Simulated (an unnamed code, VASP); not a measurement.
## Cu in VASP and in the unnamed code

The input INCAR:

```
SYSTEM = Cu
PREC = Accurate
ENCUT = 520
EDIFF = 1E-6
ISMEAR = 0
SIGMA = 0.1
LREAL = .FALSE.
LASPH = .TRUE.
NELM = 100
ALGO = Fast
ISIF = 2
LWAVE = .FALSE.
LCHARG = .TRUE.
GGA = PE
LELF = .TRUE.
LVHAR = .TRUE.
NBANDS = 18
```

Contents of KPOINTS:

```
regular mesh
0
G
  6 6 6
  0 0 0
```

Contents of POSCAR:

```
Cu
1.0
    2.8992253600      0.0000000000      0.0000000000
    0.0000000000      2.8992253600      0.0000000000
    0.0000000000      0.0000000000      2.9190080300
Cu
2
Direct
    0.0000000000      0.5000000000      0.7479204000
    0.5000000000      0.0000000000      0.2520796000
```

Input for the unnamed code:

```yaml
crystal:
  lattice:
    - [2.89922536, 0.0, 0.0]
    - [0.0, 2.89922536, 0.0]
    - [0.0, 0.0, 2.91900803]
  atoms:
    - { symbol: Cu, position: [0.0, 0.5, 0.7479204] }
    - { symbol: Cu, position: [0.5, 0.0, 0.2520796] }
basis:
  ecutwfc: 420
kpoints:
  mp_grid: { grid: [6, 6, 6] }
hamiltonian:
  xc: pbe
scf:
  occupations: { method: gaussian, width: 0.1 }
  lower_state_search: "off"
output:
  forces: true
  stress: true
  eigenvalues: true
```

Alike in both runs: task single point; functional PBE; k mesh 6 × 6 × 6; occupations gaussian, width 0.1 eV; no spin polarisation.

```csv
,VASP,unnamed code
version,VASP 6.6.1,unnamed code
potentials or method,"VASP PAW PBE potentials, release 64 (Cu)","scalar-relativistic, plane waves, PAW"
plane-wave cutoff (eV),520,420
valence electrons in the cell,22,38
```

VASP gave:

```
gap on the k mesh at the Fermi level (eV)                     : none
pressure (GPa)                                                : -2.0
traceless stress, the component that is largest in VASP (GPa) : -0.05
rms of the force components (eV/Å)                            : 0.038
```

Problem. Which values does the unnamed code return?

Solution. gap on the k mesh at the Fermi level (eV): none; pressure (GPa): -3.1; traceless stress, the component that is largest in VASP (GPa): -0.05; rms of the force components (eV/Å): 0.038.

Atom by atom the forces differ by 0.000 eV/Å (rms over components). A gap of «none» marks a metal or a gap that the smearing closes. With one functional, cell and mesh, what is left measures potentials, basis and numerics. VASP's potentials hold 22 valence electrons a cell and the unnamed code's 38, so a difference there can come from the potentials and not from the codes.

The k mesh is coarse, so the values compare programs but aren't converged.

How long it took:

- unnamed code: 2.2 s of wall time on 1 thread of an Arm Neoverse N1, started by `dft run input.yaml --threads 1 --pin off --max-ram 2560MiB --backend cpu --events-out ev --progress --plain --runs-dir out`.

Each time is that of a single run on a shared host, so it is rough. A run may also have computed things that aren't shown. The unnamed code was a development build.
